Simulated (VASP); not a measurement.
# Fe (P6_3/mmc) in VASP: a series of runs

The runs below take Fe through single point, with r2SCAN.

Everything below comes from runs of VASP 6.6.1. Logs are shortened: lines on timing, memory, paths and dates and some standing lists are left out, and cuts for length are marked.

**1. The cell of the first run**

It takes space group P6_3/mmc (No. 194, hexagonal). The conventional cell has a = 2.525 Å, b = 2.525 Å, c = 4.410 Å, α = 90.00°, β = 90.00°, γ = 120.00°. Within 3.3 Å of Fe (site symmetry -6m2) lie 12 Fe at 2.52 to 2.64 Å.

**2. Single point, r2SCAN, collinear spin, ferromagnetic start**

The input, POSCAR:

```
Fe
1.0
    2.5249375250      0.0000000000      0.0000000000
   -1.2624687625      2.1866600396      0.0000000000
    0.0000000000      0.0000000000      4.4095677250
Fe
2
Direct
    0.3333333333      0.6666666667      0.2500000000
    0.6666666667      0.3333333333      0.7500000000
```

The input, INCAR.step1:

```
SYSTEM = Fe
ALGO = Normal ; EDIFF = 1E-4
ENCUT = 520 ; GGA = PE
ISMEAR = 0 ; ISPIN = 2
LASPH = .TRUE. ; LCHARG = .FALSE.
LMAXMIX = 4 ; LREAL = .FALSE.
LWAVE = .TRUE. ; MAGMOM = 3.94 3.94
NBANDS = 19 ; NELM = 150
PREC = Accurate ; SIGMA = 0.1
```

The input, INCAR.step2:

```
SYSTEM = Fe
ALGO = Normal ; EDIFF = 1E-7
ENCUT = 520 ; ISIF = 2
ISMEAR = 0 ; ISPIN = 2
ISTART = 1 ; LASPH = .TRUE.
LCHARG = .FALSE. ; LMAXMIX = 4
LMIXTAU = .TRUE. ; LORBIT = 11
LREAL = .FALSE. ; LWAVE = .FALSE.
MAGMOM = 3.94 3.94 ; METAGGA = R2SCAN
NBANDS = 19 ; NELM = 150
PREC = Accurate ; SIGMA = 0.1
```

The input, KPOINTS:

```
k-points
0
G
  6 6 4
  0 0 0
```

Potentials or basis: VASP PAW PBE potentials, release 64 (Fe).

The run is started by

```
cat potpaw_PBE.64/Fe/POTCAR > POTCAR
cp INCAR.step1 INCAR
mpirun -np 1 vasp_std > vasp.out
cp INCAR.step2 INCAR
mpirun -np 1 vasp_std > vasp.out
```

OUTCAR:

```text
SYSTEM = Fe
   EDIFF = 1E-7
   ENCUT = 520
   ISIF = 2
   ISMEAR = 0
   ISPIN = 2
   ISTART = 1
   LASPH = .TRUE.
   LORBIT = 11
   LREAL = .FALSE.
   METAGGA = R2SCAN
   NELM = 150
   PREC = Accurate

 ion  position               nearest neighbor table
   1  0.333  0.667  0.250-   2 2.64   2 2.64   2 2.64   2 2.64   2 2.64   2 2.64
   2  0.667  0.333  0.750-   1 2.64   1 2.64   1 2.64   1 2.64   1 2.64   1 2.64

  LATTYP: Found a hexagonal cell.
 ALAT       =     2.5249375250
 C/A-ratio  =     1.7464066660

  Lattice vectors:

 A1 = (   2.5249375250,   0.0000000000,   0.0000000000)
 A2 = (  -1.2624687625,   2.1866600396,   0.0000000000)
 A3 = (   0.0000000000,   0.0000000000,   4.4095677250)

Analysis of symmetry for initial positions (statically):
=====================================================================
 Subroutine PRICEL returns:
 Original cell was already a primitive cell.

 Routine SETGRP: Setting up the symmetry group for a
 hexagonal supercell.

 Subroutine GETGRP returns: Found 24 space group operations
 (whereof 12 operations were pure point group operations)
 out of a pool of 24 trial point group operations.

The static configuration has the point symmetry D_3d.
 The point group associated with its full space group is D_6h.

Analysis of symmetry for dynamics (positions and initial velocities):
=====================================================================
 Subroutine PRICEL returns:
 Original cell was already a primitive cell.

 Routine SETGRP: Setting up the symmetry group for a
 hexagonal supercell.

 Subroutine GETGRP returns: Found 24 space group operations
 (whereof 12 operations were pure point group operations)
 out of a pool of 24 trial point group operations.

The dynamic configuration has the point symmetry D_3d.
 The point group associated with its full space group is D_6h.

Analysis of structural, dynamic, and magnetic symmetry:
=====================================================================
 Subroutine PRICEL returns:
 Original cell was already a primitive cell.

 Routine SETGRP: Setting up the symmetry group for a
 hexagonal supercell.

 Subroutine GETGRP returns: Found 24 space group operations
 (whereof 12 operations were pure point group operations)
 out of a pool of 24 trial point group operations.

The overall configuration has the point symmetry D_3d.
 The point group associated with its full space group is D_6h.

 Subroutine INISYM returns: Found 24 space group operations
 (whereof 12 operations are pure point group operations),
 and found     1 'primitive' translations

----------------------------------------------------------------------------------------

                                     Primitive cell

  volume of cell :      24.3460

  direct lattice vectors                    reciprocal lattice vectors
     2.524937525  0.000000000  0.000000000     0.396049403  0.228659230  0.000000000
    -1.262468762  2.186660040  0.000000000     0.000000000  0.457318459  0.000000000
     0.000000000  0.000000000  4.409567725     0.000000000  0.000000000  0.226779599

  length of vectors
     2.524937525  2.524937525  4.409567725     0.457318459  0.457318459  0.226779599

  position of ions in fractional coordinates (direct lattice)
     0.333333333  0.666666667  0.250000000
     0.666666667  0.333333333  0.750000000

  ion indices of the primitive-cell ions
   primitive index   ion index
                 1           1
                 2           2

----------------------------------------------------------------------------------------

 KPOINTS: k-points

Automatic generation of k-mesh.
 Grid dimensions read from file:
 generate k-points for:    6    6    4

 Generating k-lattice:

  Cartesian coordinates                     Fractional coordinates (reciprocal lattice)
     0.066008234  0.038109872  0.000000000     0.166666667  0.000000000  0.000000000
     0.000000000  0.076219743  0.000000000     0.000000000  0.166666667  0.000000000
     0.000000000  0.000000000  0.056694900     0.000000000  0.000000000  0.250000000

  Length of vectors
     0.076219743  0.076219743  0.056694900

  Shift w.r.t. Gamma in fractional coordinates (k-lattice)
     0.000000000  0.000000000  0.000000000

 Subroutine IBZKPT returns following result:
 ===========================================

 Found     21 irreducible k-points:

 Following reciprocal coordinates:
            Coordinates               Weight
  0.000000  0.000000  0.000000      1.000000
  0.166667  0.000000  0.000000      6.000000
  0.333333  0.000000  0.000000      6.000000
  0.500000  0.000000  0.000000      3.000000
  0.166667  0.166667  0.000000      6.000000
  0.333333  0.166667  0.000000     12.000000
[... 13 lines left out ...]
  0.333333  0.166667  0.500000     12.000000
  0.333333  0.333333  0.500000      2.000000
   k-points           NKPTS =     21   k-points in BZ     NKDIM =     21   number of bands    NBANDS=     19
   number of dos      NEDOS =    301   number of ions     NIONS =      2
   total plane-waves  NPLWV =  14400
   dimension x,y,z NGX =    20 NGY =   20 NGZ =   36
   dimension x,y,z NGXF=    40 NGYF=   40 NGZF=   72
   ions per type =               2
   NGX,Y,Z   is equivalent  to a cutoff of  13.17, 13.17, 13.57 a.u.
   NGXF,Y,Z  is equivalent  to a cutoff of  26.34, 26.34, 27.14 a.u.
 SYSTEM =  Fe
   PREC   = accura    normal or accurate (medium, high low for compatibility)
   ISTART =      1    job   : 0-new  1-cont  2-samecut
   ICHARG =      0    charge: 1-file 2-atom 10-const
   ISPIN  =      2    spin polarized calculation?
   LNONCOLLINEAR =      F non collinear calculations
   LSORBIT =      F    spin-orbit coupling
   LASPH  =      T    aspherical Exc in radial PAW
   ENCUT  =  520.0 eV  38.22 Ry    6.18 a.u.   4.69  4.69  8.20*2*pi/ulx,y,z
   NELM   =    150;   NELMIN=  2; NELMDL=  0     # of ELM steps
   EDIFF  = 0.1E-06   stopping-criterion for ELM
   LREAL  =      F    real-space projection
   EDIFFG = 0.1E-05   stopping-criterion for IOM
   NSW    =      0    number of steps for IOM
   IBRION =     -1    ionic relax: 0-MD 1-quasi-New 2-CG
   NFREE  =      0    steps in history (QN), initial steepest desc. (CG)
   ISIF   =      2    stress and relaxation
   ISYM   =      2    0-nonsym 1-usesym 2-fastsym
   POTIM  = 0.5000    time-step for ionic-motion
   TEBEG  =    0.0;   TEEND  =   0.0 temperature during run
   PSTRESS=    0.0 pullay stress
   NELECT =      16.0000    total number of electrons
   NUPDOWN=      -1.0000    fix difference up-down
   EMIN   =  10.00;   EMAX   =-10.00  energy-range for DOS
   EFERMI =   0.00;   METHOD = LEGACY
   ISMEAR =     0;   SIGMA  =   0.10  broadening in eV -4-tet -1-fermi 0-gaus
   EFERMI_NEDOS =   21; number of points for ismear=-14 and -15
   IALGO  =     38    algorithm
   IMIX   =      4    mixing-type and parameters
     AMIX     =   0.40;   BMIX     =  1.00
     AMIX_MAG =   1.60;   BMIX_MAG =  1.00
  volume/ion in A,a.u.               =      12.17        82.15
  Fermi-wavevector in a.u.,A,eV,Ry     =   1.423330  2.689703 27.563601  2.025867
  Thomas-Fermi vector in A             =   2.543939
   LORBIT       =     11    0 simple, 1 ext, 2 COOP (PROOUT), +10 PAW based schemes
   METAGGA = R2SCAN    functional components
   LHFCALC =     F    Hartree Fock is set to
   AEXX    =    0.0000 exact exchange contribution
   IVDW    =     0    specifies the selected vdW correction
   LEPSILON=     F    determine dielectric tensor
   LRPA    =     F    only Hartree local field effects (RPA)
 spin polarized calculation
 Gauss-broadening in eV      SIGMA  =   0.10
  energy-cutoff  :      520.00
  volume of cell :       24.35
 maximum number of plane-waves:       666
 NGX is ok and might be reduce to    20
   NGX =  9   NGY =  9   NGZ = 17

 number of electron      16.0000002 magnetization       5.5277554

 Free energy of the ion-electron system (eV)
  ---------------------------------------------------
  ext. energy  EPLUGINS =         0.00000000
  ---------------------------------------------------
  free energy    TOTEN  =       -28.43903189 eV

  energy without entropy =      -28.42835897  energy(sigma->0) =      -28.43369543

 E-fermi :   5.5705     XC(G=0): -13.7862

 val. band max:        5.5219466749   @ k =   0.5000   0.0000   0.0000
 cond. band min:       5.5785732049   @ k =   0.3333   0.1667   0.2500
 fundamental gap:      0.0566265300
 Fermi energy:         5.5704511451

 spin component 1

 k-point     1 :       0.0000    0.0000    0.0000
  band No.  band energies     occupation
      1      -3.2496      1.00000
      2       0.0761      1.00000
      3       2.1644      1.00000
      4       2.3238      1.00000
      5       2.3238      1.00000
      6       2.5424      1.00000
[... 11 lines left out ...]
     18      30.4869      0.00000
     19      31.4850      0.00000
[... 419 lines left out ...]
 k-point    21 :       0.3333    0.3333    0.5000
  band No.  band energies     occupation
      1       1.1582      1.00000
      2       1.1582      1.00000
      3       1.2954      1.00000
      4       1.2954      1.00000
      5       2.0698      1.00000
      6       2.0698      1.00000
[... 11 lines left out ...]
     18      26.2336      0.00000
     19      26.7893      0.00000
 Fermi energy:         5.5704511451

 spin component 2

 k-point     1 :       0.0000    0.0000    0.0000
  band No.  band energies     occupation
      1      -3.6401      1.00000
      2       1.3846      1.00000
      3       4.1485      1.00000
      4       4.9387      1.00000
      5       5.9103      0.00000
      6       5.9103      0.00000
[... 11 lines left out ...]
     18      32.3209      0.00000
     19      32.8576      0.00000
[... 419 lines left out ...]
 k-point    21 :       0.3333    0.3333    0.5000
  band No.  band energies     occupation
      1       3.7633      1.00000
      2       3.7633      1.00000
      3       4.1833      1.00000
      4       4.1833      1.00000
      5       4.3940      1.00000
      6       4.3940      1.00000
[... 11 lines left out ...]
     18      27.4515      0.00000
     19      27.4635      0.00000

------------------------ aborting loop because EDIFF is reached ----------------------------------------

  FORCE on cell =-STRESS in cart. coord.  units (eV):
  Direction    XX          YY          ZZ          XY          YZ          ZX
  --------------------------------------------------------------------------------------
  -------------------------------------------------------------------------------------
  Total       -0.0858705     -0.0858705     -0.0081373      0.0000000      0.0000000      0.0000000
  in kB       -5.6510145     -5.6510145     -0.5355032      0.0000000      0.0000000      0.0000000
  external PRESSURE =      -3.9458441 kB  Pullay stress =       0.0000000 kB

 VOLUME and BASIS-vectors are now :
 -----------------------------------------------------------------------------
  energy-cutoff  :      520.00
  volume of cell :       24.35
      direct lattice vectors                 reciprocal lattice vectors
     2.524937525  0.000000000  0.000000000     0.396049403  0.228659230  0.000000000
    -1.262468762  2.186660040  0.000000000     0.000000000  0.457318459  0.000000000
     0.000000000  0.000000000  4.409567725     0.000000000  0.000000000  0.226779599

 POSITION                                       TOTAL-FORCE (eV/Angst)
 -----------------------------------------------------------------------------------
     -0.00000      1.45777      1.10239        -0.000000      0.000000      0.000000
      1.26247      0.72889      3.30718         0.000000     -0.000000     -0.000000
 -----------------------------------------------------------------------------------
    total drift:                               -0.000000      0.000000     -0.000000

  FREE ENERGIE OF THE ION-ELECTRON SYSTEM (eV)
  ---------------------------------------------------
  free  energy   TOTEN  =       -28.4390318942 eV

  energy  without entropy=      -28.4283589739  energy(sigma->0) =      -28.43369543

 total charge

# of ion       s       p       d       tot
------------------------------------------
    1        0.481   0.517   6.154   7.151
    2        0.481   0.517   6.154   7.151
--------------------------------------------------
tot          0.961   1.034  12.307  14.303

 magnetization (x)

# of ion       s       p       d       tot
------------------------------------------
    1       -0.009  -0.078   2.893   2.806
    2       -0.009  -0.078   2.893   2.806
--------------------------------------------------
tot         -0.018  -0.156   5.786   5.613
```

It took 60 s on 1 thread of Intel Xeon 6975P-C (Granite Rapids), shared host; peak memory 0.16 GiB.

What came out:

```
Free energy                                           : -28.4390 eV
Pressure                                              : -0.4 GPa
Net moment                                            : 5.53 μB per cell
Site moments                                          : Fe +2.81 μB
Valence electrons inside the program's atomic spheres : Fe 7.15
```

Caveat: the k points lie up to 0.48 Å⁻¹ apart; the PAW data sets were made with another functional, which shifts forces and pressure a little.

**3. Single point, r2SCAN, collinear spin, ferromagnetic start**

This run uses another cell than the first one, of 25.43 Å³/atom, 2.089 times its volume.

The input, POSCAR:

```
Fe
1.0
    3.2876204550      0.0000000000      0.0000000000
   -1.6438102275      2.8471628321      0.0000000000
    0.0000000000      0.0000000000      5.4334584586
Fe
2
Direct
    0.3333333333      0.6666666667      0.2500000000
    0.6666666667      0.3333333333      0.7500000000
```

The input, INCAR.step1:

```
PREC = Accurate
ENCUT = 520
ISMEAR = 0
SIGMA = 0.1
LREAL = False
LASPH = True
NELM = 150
ISPIN = 2
MAGMOM = 4 4
LMAXMIX = 4
NBANDS = 19
GGA = PE
ALGO = Normal
EDIFF = 1E-4
LWAVE = True
LCHARG = False
```

The input, INCAR.step2:

```
PREC = Accurate
ENCUT = 520
EDIFF = 1E-6
ISMEAR = 0
SIGMA = 0.1
LREAL = False
LASPH = True
NELM = 150
ALGO = Normal
ISIF = 2
LWAVE = False
LCHARG = False
ISPIN = 2
MAGMOM = 4 4
LORBIT = 11
LMAXMIX = 4
METAGGA = R2SCAN
LMIXTAU = True
NBANDS = 19
ISTART = 1
```

The input, KPOINTS:

```
regular mesh
0
Gamma
  6 6 4
```

Potentials or basis: VASP PAW PBE potentials, release 64 (Fe).

The run is started by

```
cat potpaw_PBE.64/Fe/POTCAR > POTCAR
cp INCAR.step1 INCAR
mpirun -np 1 vasp_std > vasp.out
cp INCAR.step2 INCAR
mpirun -np 1 vasp_std > vasp.out
```

Run time: 74 s. Hardware: 1 thread of Intel Xeon 6975P-C (Granite Rapids), shared host; peak memory 0.2 GiB.

It converged, with:

| Quantity | Value |
| --- | --- |
| Free energy | -24.6954 eV |
| Pressure | -21.8 GPa |
| Net moment | 6.87 μB per cell |
| Site moments | Fe +3.50 μB |
| Valence electrons inside the program's atomic spheres | Fe 6.40 |

Stress tensor (GPa, compression positive):
```
-22.48   0.00   0.00
  0.00 -22.48   0.00
  0.00   0.00 -20.38
```

Levels at points of the mesh, in eV from the Fermi level:
Spin up:
```csv
k point,band 8,band 9,band 10,band 11,band 12,band 13,band 14,band 15,band 16,band 17
"(0.00, 0.00, 0.00)",-3.88,-3.61,-3.61,-3.41,-0.17,0.67,12.89,12.89,14.47,14.47
"(0.50, 0.00, 0.00)",-3.57,-3.26,-3.13,-0.45,-0.21,4.33,4.69,5.18,6.61,8.08
"(0.00, 0.00, 0.50)",-3.71,-3.71,-3.71,-3.32,-3.32,7.13,7.13,14.04,14.04,14.04
"(0.50, 0.00, 0.50)",-3.58,-3.03,-3.03,0.43,0.43,1.58,1.58,9.71,9.71,10.58
```
Spin down:
```tsv
k point	band 2	band 3	band 4	band 5	band 6	band 7
(0.00, 0.00, 0.00)	-2.14	-0.49	-0.33	0.35	0.35	0.48
(0.50, 0.00, 0.00)	-1.29	-0.93	-0.14	-0.03	0.80	1.05
(0.00, 0.00, 0.50)	-4.60	-0.58	-0.58	0.39	0.39	0.39
(0.50, 0.00, 0.50)	-1.28	-0.49	-0.49	0.07	0.07	1.20
```

Caveat: the k points lie up to 0.37 Å⁻¹ apart; the PAW data sets were made with another functional, which shifts forces and pressure a little.
